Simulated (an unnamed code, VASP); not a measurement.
WS2: VASP beside the unnamed code

Contents of INCAR:

```
SYSTEM = WS2
PREC = Accurate
ENCUT = 520
EDIFF = 1E-7
ISMEAR = 0
SIGMA = 0.05
LREAL = .FALSE.
LASPH = .TRUE.
NELM = 80
ALGO = Normal
ISIF = 2
LWAVE = .FALSE.
LCHARG = .TRUE.
GGA = PS
LELF = .TRUE.
LVHAR = .TRUE.
NBANDS = 35
```

File KPOINTS:

```
regular mesh
0
G
  12 12 2
  0 0 0
```

POSCAR

```
WS2
1.0
    3.1739402409      0.0000000000      0.0000000000
   -1.5869701204      2.7487128787      0.0000000000
    0.0000000000      0.0000000000     12.8084356442
W S
2 4
Direct
    0.3333333333      0.6666666667      0.2500000000
    0.6666666667      0.3333333333      0.7500000000
    0.3333333333      0.6666666667      0.6068585060
    0.6666666667      0.3333333333      0.1068585060
    0.3333333333      0.6666666667      0.8931414940
    0.6666666667      0.3333333333      0.3931414940
```

Input for the unnamed code:

```yaml
crystal:
  lattice:
    - [3.1739402409, 0.0, 0.0]
    - [-1.5869701204, 2.7487128787, 0.0]
    - [0.0, 0.0, 12.8084356442]
  atoms:
    - { symbol: W, position: [0.3333333333, 0.6666666667, 0.25] }
    - { symbol: W, position: [0.6666666667, 0.3333333333, 0.75] }
    - { symbol: S, position: [0.3333333333, 0.6666666667, 0.606858506] }
    - { symbol: S, position: [0.6666666667, 0.3333333333, 0.106858506] }
    - { symbol: S, position: [0.3333333333, 0.6666666667, 0.893141494] }
    - { symbol: S, position: [0.6666666667, 0.3333333333, 0.393141494] }
basis:
  ecutwfc: 420
kpoints:
  mp_grid: { grid: [12, 12, 2] }
hamiltonian:
  xc: pbesol
  pseudopotentials: { kind: paw, paw: { folder: soft_1 } }
scf:
  occupations: { method: gaussian, width: 0.05 }
output:
  forces: true
  stress: true
  eigenvalues: true
  write_density: true
  write_potential: true
  elf: true
  volumetric_format: npy
```

Alike in both runs: task single point; functional PBEsol; k mesh 12 × 12 × 2; occupations gaussian, width 0.05 eV; no spin polarisation.

```csv
,VASP,unnamed code
version,VASP 6.6.1,unnamed code
potentials or method,"VASP PAW PBE potentials, release 64 (W_sv, S)","scalar-relativistic, plane waves, PAW"
plane-wave cutoff (eV),520,420
valence electrons in the cell,52,52
```

```csv
,VASP,unnamed code,unnamed code less VASP
gap on the k mesh at the Fermi level (eV),0.51,0.51,-0.003
least direct gap on the mesh (eV),1.22,1.22,-0.005
pressure (GPa),-22.0,-22.1,-0.05
"traceless stress, the component that is largest in VASP (GPa)",-16.94,-16.96,-0.018
rms of the force components (eV/Å),1.817,1.820,+0.0031
```

VASP's potentials were made for PBE, not for PBEsol, and the unnamed code warns of the same on its side. Atom by atom the forces differ by 0.003 eV/Å (rms over components).

Spin-orbit coupling is off throughout.

Cost of the runs:

|  | VASP | unnamed code |
| --- | --- | --- |
| wall time | not given | 10 s |
| run on | 1 core | 2 threads |
| processor | Intel Xeon 6975P-C (Granite Rapids) | Arm Neoverse N1 |
| launch command | `mpirun -np 1 vasp_std > vasp.out` | `dft run input.yaml --threads 2 --pin off --max-ram 4096MiB --backend cpu --events-out ev --progress --plain --runs-dir out` |

Each run was timed once on a shared host, so it is rough. A time includes anything else that the run computed. The unnamed code was a development build.
